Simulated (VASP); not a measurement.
# Co (P6_3/mmc) in VASP: notebook, part 2 of 2

VASP 6.6.1. The steps go on from the part before.

## 3. Single point, PBE

INCAR

```
PREC = Accurate
ENCUT = 520
EDIFF = 1E-6
ISMEAR = 1
SIGMA = 0.2
LREAL = F
LASPH = T
NELM = 80
ALGO = Normal
ISIF = 2
LWAVE = F
LCHARG = F
GGA = PE
NBANDS = 16
```

KPOINTS

```
Automatic mesh
0
Gamma
  15 15 8
```

POSCAR

```
Co
1.0
    2.4583936733      0.0000000000      0.0000000000
   -1.2291968366      2.1290313736      0.0000000000
    0.0000000000      0.0000000000      3.9606917934
Co
2
Direct
    0.3333333333      0.6666666667      0.2500000000
    0.6666666667      0.3333333333      0.7500000000
```

Potentials or basis: VASP PAW PBE potentials, release 64 (Co).

Command:

```bash
$ cat potpaw_PBE.64/Co/POTCAR > POTCAR
$ mpirun -np 1 vasp_std > vasp.out
```

OUTCAR:

```text
PREC = Accurate
   ENCUT = 520
   EDIFF = 1E-6
   ISMEAR = 1
   LREAL = F
   LASPH = T
   NELM = 80
   ISIF = 2
   GGA = PE

 ion  position               nearest neighbor table
   1  0.333  0.667  0.250-   2 2.44   2 2.44   2 2.44   2 2.44   2 2.44   2 2.44
   2  0.667  0.333  0.750-   1 2.44   1 2.44   1 2.44   1 2.44   1 2.44   1 2.44

  LATTYP: Found a hexagonal cell.
 ALAT       =     2.4583936733
 C/A-ratio  =     1.6110893208

  Lattice vectors:

 A1 = (   2.4583936733,   0.0000000000,   0.0000000000)
 A2 = (  -1.2291968366,   2.1290313736,   0.0000000000)
 A3 = (   0.0000000000,   0.0000000000,   3.9606917934)

Analysis of symmetry for initial positions (statically):
=====================================================================
 Subroutine PRICEL returns:
 Original cell was already a primitive cell.

 Routine SETGRP: Setting up the symmetry group for a
 hexagonal supercell.

 Subroutine GETGRP returns: Found 24 space group operations
 (whereof 12 operations were pure point group operations)
 out of a pool of 24 trial point group operations.

The static configuration has the point symmetry D_3d.
 The point group associated with its full space group is D_6h.

Analysis of symmetry for dynamics (positions and initial velocities):
=====================================================================
 Subroutine PRICEL returns:
 Original cell was already a primitive cell.

 Routine SETGRP: Setting up the symmetry group for a
 hexagonal supercell.

 Subroutine GETGRP returns: Found 24 space group operations
 (whereof 12 operations were pure point group operations)
 out of a pool of 24 trial point group operations.

The dynamic configuration has the point symmetry D_3d.
 The point group associated with its full space group is D_6h.

 Subroutine INISYM returns: Found 24 space group operations
 (whereof 12 operations are pure point group operations),
 and found     1 'primitive' translations

----------------------------------------------------------------------------------------

                                     Primitive cell

  volume of cell :      20.7302

  direct lattice vectors                    reciprocal lattice vectors
     2.458393673  0.000000000  0.000000000     0.406769677  0.234848582  0.000000000
    -1.229196837  2.129031374  0.000000000     0.000000000  0.469697165  0.000000000
     0.000000000  0.000000000  3.960691793     0.000000000  0.000000000  0.252481145

  length of vectors
     2.458393673  2.458393673  3.960691793     0.469697165  0.469697165  0.252481145

  position of ions in fractional coordinates (direct lattice)
     0.333333333  0.666666667  0.250000000
     0.666666667  0.333333333  0.750000000

  ion indices of the primitive-cell ions
   primitive index   ion index
                 1           1
                 2           2

----------------------------------------------------------------------------------------

 KPOINTS: Automatic mesh

Automatic generation of k-mesh.
 Grid dimensions read from file:
 generate k-points for:   15   15    8

 Generating k-lattice:

  Cartesian coordinates                     Fractional coordinates (reciprocal lattice)
     0.027117978  0.015656572  0.000000000     0.066666667  0.000000000  0.000000000
     0.000000000  0.031313144  0.000000000     0.000000000  0.066666667  0.000000000
     0.000000000  0.000000000  0.031560143     0.000000000  0.000000000  0.125000000

  Length of vectors
     0.031313144  0.031313144  0.031560143

  Shift w.r.t. Gamma in fractional coordinates (k-lattice)
     0.000000000  0.000000000  0.000000000

 Subroutine IBZKPT returns following result:
 ===========================================

 Found    135 irreducible k-points:

 Following reciprocal coordinates:
            Coordinates               Weight
  0.000000  0.000000  0.000000      1.000000
  0.066667 -0.000000  0.000000      6.000000
  0.133333 -0.000000  0.000000      6.000000
  0.200000 -0.000000  0.000000      6.000000
  0.266667 -0.000000  0.000000      6.000000
  0.333333 -0.000000  0.000000      6.000000
[... 16 lines left out ...]
  0.333333  0.200000  0.000000     12.000000
  0.400000  0.200000  0.000000      6.000000
 [... further k-points ...]
   k-points           NKPTS =    135   k-points in BZ     NKDIM =    135   number of bands    NBANDS=     16
   number of dos      NEDOS =    301   number of ions     NIONS =      2
   total plane-waves  NPLWV =   9720
   dimension x,y,z NGX =    18 NGY =   18 NGZ =   30
   dimension x,y,z NGXF=    36 NGYF=   36 NGZF=   60
   ions per type =               2
   NGX,Y,Z   is equivalent  to a cutoff of  12.17, 12.17, 12.59 a.u.
   NGXF,Y,Z  is equivalent  to a cutoff of  24.34, 24.34, 25.18 a.u.
 SYSTEM =  unknown system
   PREC   = accura    normal or accurate (medium, high low for compatibility)
   ISTART =      0    job   : 0-new  1-cont  2-samecut
   ICHARG =      2    charge: 1-file 2-atom 10-const
   ISPIN  =      1    spin polarized calculation?
   LNONCOLLINEAR =      F non collinear calculations
   LSORBIT =      F    spin-orbit coupling
   LASPH  =      T    aspherical Exc in radial PAW
   ENCUT  =  520.0 eV  38.22 Ry    6.18 a.u.   4.57  4.57  7.36*2*pi/ulx,y,z
   NELM   =     80;   NELMIN=  2; NELMDL= -5     # of ELM steps
   EDIFF  = 0.1E-05   stopping-criterion for ELM
   LREAL  =      F    real-space projection
   EDIFFG = 0.1E-04   stopping-criterion for IOM
   NSW    =      0    number of steps for IOM
   IBRION =     -1    ionic relax: 0-MD 1-quasi-New 2-CG
   NFREE  =      0    steps in history (QN), initial steepest desc. (CG)
   ISIF   =      2    stress and relaxation
   ISYM   =      2    0-nonsym 1-usesym 2-fastsym
   POTIM  = 0.5000    time-step for ionic-motion
   TEBEG  =    0.0;   TEEND  =   0.0 temperature during run
   PSTRESS=    0.0 pullay stress
   NELECT =      18.0000    total number of electrons
   NUPDOWN=      -1.0000    fix difference up-down
   EMIN   =  10.00;   EMAX   =-10.00  energy-range for DOS
   EFERMI =   0.00;   METHOD = LEGACY
   ISMEAR =     1;   SIGMA  =   0.20  broadening in eV -4-tet -1-fermi 0-gaus
   EFERMI_NEDOS =   21; number of points for ismear=-14 and -15
   IALGO  =     38    algorithm
   IMIX   =      4    mixing-type and parameters
     AMIX     =   0.40;   BMIX     =  1.00
     AMIX_MAG =   1.60;   BMIX_MAG =  1.00
  volume/ion in A,a.u.               =      10.37        69.95
  Fermi-wavevector in a.u.,A,eV,Ry     =   1.561819  2.951411 33.188418  2.439280
  Thomas-Fermi vector in A             =   2.664829
   LORBIT       =      0    0 simple, 1 ext, 2 COOP (PROOUT), +10 PAW based schemes
   GGA     = PE    functional components
   LHFCALC =     F    Hartree Fock is set to
   AEXX    =    0.0000 exact exchange contribution
   IVDW    =     0    specifies the selected vdW correction
   LEPSILON=     F    determine dielectric tensor
   LRPA    =     F    only Hartree local field effects (RPA)
 non-spin polarized calculation
 Methfessel and Paxton  Order N= 1 SIGMA  =   0.20
  energy-cutoff  :      520.00
  volume of cell :       20.73
 maximum number of plane-waves:       578
   NGX =  9   NGY =  9   NGZ = 15

 number of electron      17.9999975 magnetization

 Free energy of the ion-electron system (eV)
  ---------------------------------------------------
  ext. energy  EPLUGINS =         0.00000000
  ---------------------------------------------------
  free energy    TOTEN  =       -13.63870562 eV

  energy without entropy =      -13.64026666  energy(sigma->0) =      -13.63922597

 E-fermi :  10.8622     XC(G=0): -13.6928

 val. band max:       10.8621268617   @ k =   0.4000   0.2000   0.2500
 cond. band min:      10.8655457462   @ k =   0.3333   0.1333   0.3750
 fundamental gap:      0.0034188845
 Fermi energy:        10.8621991444

 k-point     1 :       0.0000    0.0000    0.0000
  band No.  band energies     occupation
      1       1.7292      2.00000
      2       5.9856      2.00000
      3       8.9494      2.00000
      4       8.9731      2.00000
      5       8.9731      2.00000
      6       9.3375      2.00000
[... 8 lines left out ...]
     15      36.3727      0.00000
     16      36.4286      0.00000
[... 419 lines left out ...]
 k-point    24 :       0.4000    0.2000    0.0000
  band No.  band energies     occupation
      1       6.9141      2.00000
      2       6.9307      2.00000
      3       7.0065      2.00000
      4       7.9483      2.00000
      5       8.5977      2.00000
      6       8.8336      2.00000
[... 8 lines left out ...]
     15      22.8580      0.00000
     16      24.8176      0.00000

 [... further k-points ...]

------------------------ aborting loop because EDIFF is reached ----------------------------------------

  FORCE on cell =-STRESS in cart. coord.  units (eV):
  Direction    XX          YY          ZZ          XY          YZ          ZX
  --------------------------------------------------------------------------------------
  -------------------------------------------------------------------------------------
  Total       -0.2200769     -0.2200769     -0.1864105     -0.0000000      0.0000000     -0.0000000
  in kB      -17.0090699    -17.0090699    -14.4070932     -0.0000000      0.0000000     -0.0000000
  external PRESSURE =     -16.1417443 kB  Pullay stress =       0.0000000 kB

 VOLUME and BASIS-vectors are now :
 -----------------------------------------------------------------------------
  energy-cutoff  :      520.00
  volume of cell :       20.73
      direct lattice vectors                 reciprocal lattice vectors
     2.458393673  0.000000000  0.000000000     0.406769677  0.234848582  0.000000000
    -1.229196837  2.129031374  0.000000000     0.000000000  0.469697165  0.000000000
     0.000000000  0.000000000  3.960691793     0.000000000  0.000000000  0.252481145

 POSITION                                       TOTAL-FORCE (eV/Angst)
 -----------------------------------------------------------------------------------
     -0.00000      1.41935      0.99017         0.000000      0.000000      0.000000
      1.22920      0.70968      2.97052        -0.000000      0.000000      0.000000
 -----------------------------------------------------------------------------------
    total drift:                               -0.000000     -0.000000     -0.000000

  FREE ENERGIE OF THE ION-ELECTRON SYSTEM (eV)
  ---------------------------------------------------
  free  energy   TOTEN  =       -13.6387056189 eV

  energy  without entropy=      -13.6402666582  energy(sigma->0) =      -13.63922597
```

stdout:

```text
POSCAR found type information on POSCAR Co
 POSCAR found :  1 types and       2 ions
 scaLAPACK will be used
 LDA part: xc-table for (Slater+PW92), standard interpolation
 POSCAR, INCAR and KPOINTS ok, starting setup
 FFT: planning ... GRIDC
 FFT: planning ... GRID_SOFT
 FFT: planning ... GRID
 WAVECAR not read
 entering main loop
```

It took 31 s on 1 thread of Intel Xeon Platinum 8259CL at 2.50GHz (Skylake/Cascade Lake), shared host; peak memory 0.15 GiB.

What came out:

```yaml
Free_energy: -13.6387 eV
Pressure: -1.6 GPa
Band_gap_on_the_k_mesh: zero (band 9 reaches 11.21 eV, above the bottom of band 10 at 9.67 eV)
```

Levels at points of the mesh, in eV from the Fermi level:
| k point | band 7 | band 8 | band 9 | band 10 | band 11 | band 12 |
| --- | --- | --- | --- | --- | --- | --- |
| (0.00, 0.00, 0.00) | -1.52 | -1.16 | -1.16 | -0.04 | 0.09 | 0.09 |
| (0.00, 0.00, 0.50) | -1.97 | -1.97 | -0.25 | -0.25 | -0.25 | -0.25 |

Caveat: the run has no spin polarisation. Spin polarisation is off, so any magnetic state and its effect on volume and gap are missing.

## 4. Single point, PBE

INCAR

```
SYSTEM = Co
PREC = Accurate
ENCUT = 520
EDIFF = 1E-7
ISMEAR = 1
SIGMA = 0.3
LREAL = .FALSE.
LASPH = .TRUE.
NELM = 80
ALGO = Normal
ISIF = 2
LWAVE = .FALSE.
LCHARG = .FALSE.
GGA = PE
NBANDS = 16
```

KPOINTS

```
Automatic mesh
0
G
  15 15 8
  0 0 0
```

POSCAR is that of step 3.

Command:

```bash
$ cat potpaw_PBE.64/Co/POTCAR > POTCAR
$ mpirun -np 1 vasp_std > vasp.out
```

It took 34 s on 1 thread of Intel Xeon Platinum 8259CL at 2.50GHz (Skylake/Cascade Lake), shared host; peak memory 0.15 GiB.

The run converged. Its results:

- Free energy: -13.6413 eV
- Pressure: -1.7 GPa
- Band gap on the k mesh: zero (band 9 reaches 11.22 eV, above the bottom of band 10 at 9.67 eV)

Stress tensor (GPa, compression positive):
```
-1.72  0.00  0.00
 0.00 -1.72  0.00
 0.00  0.00 -1.56
```

Levels at points of the mesh, in eV from the Fermi level:
| k point | band 6 | band 7 | band 8 | band 9 | band 10 | band 11 | band 12 | band 13 |
| --- | --- | --- | --- | --- | --- | --- | --- | --- |
| (0.00, 0.00, 0.00) | -1.52 | -1.52 | -1.14 | -1.14 | -0.03 | 0.10 | 0.10 | 7.30 |
| (0.00, 0.00, 0.50) | -1.96 | -1.96 | -1.96 | -0.24 | -0.24 | -0.24 | -0.24 | 15.87 |

Caveat: the run has no spin polarisation.

## 5. Overview

```csv
smearing,gap on the mesh (eV),pressure (GPa)
methfessel-paxton 0.1 eV,none,-1.6
methfessel-paxton 0.2 eV,none,-1.6
methfessel-paxton 0.3 eV,none,-1.7
```

Alike in all rows: task single point; level PBE; potentials or basis VASP PAW PBE potentials, release 64 (Co); no spin polarisation; cell as given; k mesh 15 × 15 × 8; cutoff (eV) 520.

Every run on the cell as given and a fine mesh finds a metal.

Caveats: the run has no spin polarisation.

Total energies depend on the potentials used, so only differences within one code and one set of settings carry meaning.
